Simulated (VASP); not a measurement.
W2CN4: relaxation of cell and atoms with PBE

Crystal: W2CN4.

```
CELL_PARAMETERS angstrom
2.95000 0.00000 0.00000
-1.47500 2.55477 0.00000
0.00000 0.00000 11.30000
ATOMIC_POSITIONS crystal
W 0.33333 0.66667 0.78000
W 0.33333 0.66667 0.22000
C 0.00000 0.00000 0.00000
N 0.00000 0.00000 0.67000
N 0.00000 0.00000 0.89100
N 0.00000 0.00000 0.10900
N 0.00000 0.00000 0.33000
```

| Item | Value |
| --- | --- |
| Program | VASP 6.6.1 |
| Task | relaxation of cell and atoms |
| Functional | PBE |
| Potentials or basis | VASP PAW PBE potentials, release 64 (W_sv, C, N) |
| Cutoff | 600 eV |
| k mesh | 5 × 5 × 1 |
| Occupations | gaussian, width 0.15 eV |
| Spin | no spin polarisation |
| Dipole correction | no |
| Further INCAR settings | ALGO = Normal; EDIFF = 1e-07; IBRION = 2; EDIFFG = -0.08; NSW = 36; ISIF = 3 |

```json
{
  "Relaxed volume": "12.65 Å³/atom",
  "Relaxed cell": "a = 2.967 Å, b = 2.967 Å, c = 11.620 Å, α = 90.00°, β = 90.00°, γ = 120.00°",
  "Space group after relaxing (to 0.1 Å)": "P-6m2 (No. 187)",
  "Energy gained by relaxing": "169.9 meV/atom",
  "Ionic steps": "6",
  "Pressure after relaxing": "-0.1 GPa",
  "Largest force after relaxing": "0.069 eV/Å",
  "Band gap on the k mesh": "0.07 eV (least direct gap 0.39 eV)"
}
```

Forces in eV/Å, atoms in the order of the input:
```
W    0.000  0.000 -0.069
W    0.000  0.000  0.069
C    0.000  0.000  0.000
N    0.000  0.000  0.027
N    0.000  0.000  0.024
N    0.000  0.000 -0.024
N    0.000  0.000 -0.027
```

Stress tensor (GPa, compression positive):
```
-0.28  0.00  0.00
 0.00 -0.28  0.00
 0.00  0.00  0.31
```

The path:
```csv
step,energy change (eV),largest force (eV/Å),pressure (GPa),volume (Å³)
1,0.0000,5.5897,5.39,85.16
2,-0.4829,3.9310,5.14,90.26
3,-1.1805,0.3945,1.63,88.02
4,-1.1823,0.3569,1.59,87.91
5,-1.1788,0.3879,-2.04,89.41
6,-1.1890,0.0688,-0.08,88.58
```

Final structure:
```
CELL_PARAMETERS angstrom
2.96684 0.00000 0.00000
-1.48342 2.56936 0.00000
0.00000 0.00000 11.61988
ATOMIC_POSITIONS crystal
W 0.33333 0.66667 0.76648
W 0.33333 0.66667 0.23352
C 0.00000 0.00000 0.00000
N 0.00000 0.00000 0.67627
N 0.00000 0.00000 0.89193
N 0.00000 0.00000 0.10807
N 0.00000 0.00000 0.32373
```

Levels at points of the mesh, in eV from the valence-band top:
```tsv
k point	band 23	band 24	band 25	band 26	band 27	band 28	band 29	band 30
(0.00, 0.00, 0.00)	-3.53	-3.53	0.00	0.00	1.42	1.54	1.54	1.81
```

It took 3.3 min on 1 thread of Intel Xeon 8481C, with other jobs on the host, peak memory 0.23 GiB.

Caveat: the k points lie up to 0.54 Å⁻¹ apart in the final cell; spin-orbit coupling is left out, which moves the levels of the heavy elements; this functional lacks dispersion, which binds layers or chains, so the pressure and a relaxed spacing across them are unreliable; the relaxation stopped at a loose force limit of 0.08 eV/Å, so its end isn't a converged minimum. A k mesh can miss the band edges.
